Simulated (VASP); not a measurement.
# KOs3 (P6_3/mmc) in VASP: further runs

Runs on KOs3. Level: PBE. Tasks: single point, relaxation of cell and atoms.

All numbers are computed with VASP 6.6.1; they aren't measurements. Logs are shortened: lines on timing, memory, paths and dates and some standing lists are left out, and cuts for length are marked.

## Step 1: The cell of the first run

Symmetry: P6_3/mmc, No. 194, hexagonal system. Conventional cell: a = 6.069 Å, b = 6.069 Å, c = 4.871 Å, α = 90.00°, β = 90.00°, γ = 120.00°. Within 3.9 Å of K (site symmetry -6m2) lie 12 Os at 3.00 to 3.03 Å. Within 3.9 Å of Os (site symmetry mm2) lie 4 K at 3.00 to 3.03 Å and 8 Os at 3.00 to 3.04 Å.

## Step 2: Single point, PBE

File INCAR:

```
SYSTEM = KOs3
ALGO     = Normal         ! electronic algorithm
EDIFF    = 1E-7           ! SCF threshold, eV
ENCUT    = 520            ! plane-wave cutoff, eV
GGA      = PE             ! functional
ISIF     = 2              ! what is computed and relaxed
ISMEAR   = 0              ! smearing method
LASPH    = .True.         ! aspherical terms in the spheres
LCHARG   = .False.        ! write CHGCAR
LREAL    = .False.        ! projectors in reciprocal space
LWAVE    = .False.        ! write WAVECAR
NBANDS   = 43             ! bands
NELM     = 80             ! most SCF steps
PREC     = Accurate       ! precision mode
SIGMA    = 0.1            ! smearing width, eV
```

File KPOINTS:

```
k-points
0
Gamma
  3 3 4
  0 0 0
```

File POSCAR:

```
KOs3
1.0
    6.0686906056      0.0000000000      0.0000000000
   -3.0343453028      5.2556402322      0.0000000000
    0.0000000000      0.0000000000      4.8710605633
K Os
2 6
Direct
    0.3333333333      0.6666666667      0.2500000000
    0.6666666667      0.3333333333      0.7500000000
    0.8330000000      0.6660000000      0.2500000000
    0.1670000000      0.8330000000      0.7500000000
    0.3340000000      0.1670000000      0.2500000000
    0.1670000000      0.3340000000      0.7500000000
    0.8330000000      0.1670000000      0.2500000000
    0.6660000000      0.8330000000      0.7500000000
```

Potentials or basis: VASP PAW PBE potentials, release 64 (K_sv, Os).

Command:

```console
> cat potpaw_PBE.64/K_sv/POTCAR potpaw_PBE.64/Os/POTCAR > POTCAR
> mpirun -np 1 vasp_std > vasp.out
```

OUTCAR:

```text
SYSTEM = KOs3
   EDIFF = 1E-7
   ENCUT = 520
   GGA = PE
   ISIF = 2
   ISMEAR = 0
   LASPH = .True.
   LREAL = .False.
   NELM = 80
   PREC = Accurate

 ion  position               nearest neighbor table
   1  0.333  0.667  0.250-   4 3.00   4 3.00   8 3.00   8 3.00   6 3.00   6 3.00   3 3.03   5 3.03
                             7 3.03   7 3.03   3 3.03   5 3.03
   2  0.667  0.333  0.750-   7 3.00   7 3.00   5 3.00   5 3.00   3 3.00   3 3.00   6 3.03   8 3.03
                             4 3.03   4 3.03   6 3.03   8 3.03
   3  0.833  0.666  0.250-   2 3.00   2 3.00   8 3.00   4 3.00   4 3.00   8 3.00   5 3.03   7 3.03
                             1 3.03   1 3.03   7 3.04   5 3.04
   4  0.167  0.833  0.750-   1 3.00   1 3.00   3 3.00   3 3.00   5 3.00   5 3.00   8 3.03   6 3.03
                             2 3.03   2 3.03   8 3.04   6 3.04
   5  0.334  0.167  0.250-   2 3.00   2 3.00   6 3.00   6 3.00   4 3.00   4 3.00   7 3.03   3 3.03
                             1 3.03   1 3.03   7 3.04   3 3.04
   6  0.167  0.334  0.750-   1 3.00   1 3.00   7 3.00   5 3.00   5 3.00   7 3.00   8 3.03   4 3.03
                             2 3.03   2 3.03   4 3.04   8 3.04
   7  0.833  0.167  0.250-   2 3.00   2 3.00   6 3.00   6 3.00   8 3.00   8 3.00   5 3.03   3 3.03
                             1 3.03   1 3.03   5 3.04   3 3.04
   8  0.666  0.833  0.750-   1 3.00   1 3.00   3 3.00   3 3.00   7 3.00   7 3.00   4 3.03   6 3.03
                             2 3.03   2 3.03   4 3.04   6 3.04

  LATTYP: Found a hexagonal cell.
 ALAT       =     6.0686906056
 C/A-ratio  =     0.8026542923

  Lattice vectors:

 A1 = (   6.0686906056,   0.0000000000,   0.0000000000)
 A2 = (  -3.0343453028,   5.2556402322,   0.0000000000)
 A3 = (   0.0000000000,   0.0000000000,   4.8710605633)

Analysis of symmetry for initial positions (statically):
=====================================================================
 Subroutine PRICEL returns:
 Original cell was already a primitive cell.

 Routine SETGRP: Setting up the symmetry group for a
 hexagonal supercell.

 Subroutine GETGRP returns: Found 24 space group operations
 (whereof 12 operations were pure point group operations)
 out of a pool of 24 trial point group operations.

The static configuration has the point symmetry D_3d.
 The point group associated with its full space group is D_6h.

Analysis of symmetry for dynamics (positions and initial velocities):
=====================================================================
 Subroutine PRICEL returns:
 Original cell was already a primitive cell.

 Routine SETGRP: Setting up the symmetry group for a
 hexagonal supercell.

 Subroutine GETGRP returns: Found 24 space group operations
[... 110 lines left out ...]
   PSTRESS=    0.0 pullay stress
   NELECT =      66.0000    total number of electrons
   NUPDOWN=      -1.0000    fix difference up-down
   EMIN   =  10.00;   EMAX   =-10.00  energy-range for DOS
   EFERMI =   0.00;   METHOD = LEGACY
   ISMEAR =     0;   SIGMA  =   0.10  broadening in eV -4-tet -1-fermi 0-gaus
   EFERMI_NEDOS =   21; number of points for ismear=-14 and -15
   IALGO  =     38    algorithm
   IMIX   =      4    mixing-type and parameters
     AMIX     =   0.40;   BMIX     =  1.00
     AMIX_MAG =   1.60;   BMIX_MAG =  1.00
  volume/ion in A,a.u.               =      19.42       131.05
  Fermi-wavevector in a.u.,A,eV,Ry     =   1.230669  2.325628 20.606667  1.514547
  Thomas-Fermi vector in A             =   2.365509
   LORBIT       =      0    0 simple, 1 ext, 2 COOP (PROOUT), +10 PAW based schemes
   GGA     = PE    functional components
   LHFCALC =     F    Hartree Fock is set to
   AEXX    =    0.0000 exact exchange contribution
   IVDW    =     0    specifies the selected vdW correction
   LEPSILON=     F    determine dielectric tensor
   LRPA    =     F    only Hartree local field effects (RPA)
 non-spin polarized calculation
 Gauss-broadening in eV      SIGMA  =   0.10
  energy-cutoff  :      520.00
  volume of cell :      155.36
 maximum number of plane-waves:      4200
 NGX is ok and might be reduce to    48

 number of electron      65.9999996 magnetization

 Free energy of the ion-electron system (eV)
  ---------------------------------------------------
  ext. energy  EPLUGINS =         0.00000000
  ---------------------------------------------------
  free energy    TOTEN  =       -51.95989392 eV

  energy without entropy =      -51.89412822  energy(sigma->0) =      -51.92701107

 E-fermi :   4.1854     XC(G=0): -11.6794

 val. band max:        4.1609254825   @ k =   0.0000   0.0000   0.0000
 cond. band min:       4.2019134635   @ k =   0.0000   0.0000   0.0000
 fundamental gap:      0.0409879810
 Fermi energy:         4.1853626784

 k-point     1 :       0.0000    0.0000    0.0000
  band No.  band energies     occupation
      1     -24.2212      2.00000
      2     -24.1968      2.00000
      3      -8.1712      2.00000
      4      -8.1016      2.00000
      5      -8.1016      2.00000
      6      -8.0392      2.00000
[... 403 lines left out ...]
     42       5.4768      0.00000
     43       6.1409      0.00000

------------------------ aborting loop because EDIFF is reached ----------------------------------------

  FORCE on cell =-STRESS in cart. coord.  units (eV):
  Direction    XX          YY          ZZ          XY          YZ          ZX
  --------------------------------------------------------------------------------------
  -------------------------------------------------------------------------------------
  Total      -16.1990792    -16.1990792    -19.8513662      0.0000000     -0.0000000     -0.0000000
  in kB     -167.0539529   -167.0539529   -204.7183761      0.0000000     -0.0000000     -0.0000000
  external PRESSURE =    -179.6087606 kB  Pullay stress =       0.0000000 kB

 VOLUME and BASIS-vectors are now :
 -----------------------------------------------------------------------------
  energy-cutoff  :      520.00
  volume of cell :      155.36
      direct lattice vectors                 reciprocal lattice vectors
     6.068690606  0.000000000  0.000000000     0.164780191  0.095135888  0.000000000
    -3.034345303  5.255640232  0.000000000     0.000000000  0.190271776  0.000000000
     0.000000000  0.000000000  4.871060563     0.000000000  0.000000000  0.205294101

 POSITION                                       TOTAL-FORCE (eV/Angst)
 -----------------------------------------------------------------------------------
     -0.00000      3.50376      1.21777        -0.000000      0.000000      0.000000
      3.03435      1.75188      3.65330        -0.000000      0.000000      0.000000
      3.03435      3.50026      1.21777        -0.000000      0.808821      0.000000
     -1.51414      4.37795      3.65330        -0.700459      0.404410      0.000000
      1.52021      0.87769      1.21777        -0.700459     -0.404410     -0.000000
      0.00000      1.75538      3.65330        -0.000000     -0.808821      0.000000
      4.54848      0.87769      1.21777         0.700459     -0.404410      0.000000
      1.51414      4.37795      3.65330         0.700459      0.404410      0.000000
 -----------------------------------------------------------------------------------
    total drift:                               -0.000000      0.000000      0.000000

  FREE ENERGIE OF THE ION-ELECTRON SYSTEM (eV)
  ---------------------------------------------------
  free  energy   TOTEN  =       -51.9598939193 eV

  energy  without entropy=      -51.8941282175  energy(sigma->0) =      -51.92701107
```

It took 43 s on 1 thread of Intel Xeon 6975P-C (Granite Rapids), shared host; peak memory 0.29 GiB.

What came out:

| Property | Result |
| --- | --- |
| Free energy | -51.9599 eV |
| Pressure | -18.0 GPa |
| Largest force | 0.809 eV/Å |
| Band gap on the k mesh | zero (bands 33 and 34 overlap by 0.77 eV) |

Forces on the atoms (eV/Å):
```
K    0.000  0.000  0.000
K    0.000  0.000  0.000
Os   0.000  0.809  0.000
Os  -0.700  0.404  0.000
Os  -0.700 -0.404  0.000
Os   0.000 -0.809  0.000
Os   0.700 -0.404  0.000
Os   0.700  0.404  0.000
```

Levels at points of the mesh, in eV from the Fermi level:
```csv
k point,band 28,band 29,band 30,band 31,band 32,band 33,band 34,band 35,band 36,band 37
"(0.00, 0.00, 0.00)",-0.30,-0.02,-0.02,0.02,0.02,0.29,0.29,0.33,0.33,1.05
"(0.00, 0.00, 0.50)",-0.52,-0.32,-0.32,0.40,0.40,0.40,0.40,1.04,1.04,1.04
```

Caveat: the k points lie up to 0.40 Å⁻¹ apart, too coarse for converged energies and pressures of a metal; spin-orbit coupling is left out, which moves the levels of the heavy elements.

(Continued in part 2 of 2.)

The gap in the log of VASP goes by the Fermi energy; the results here count the filled bands.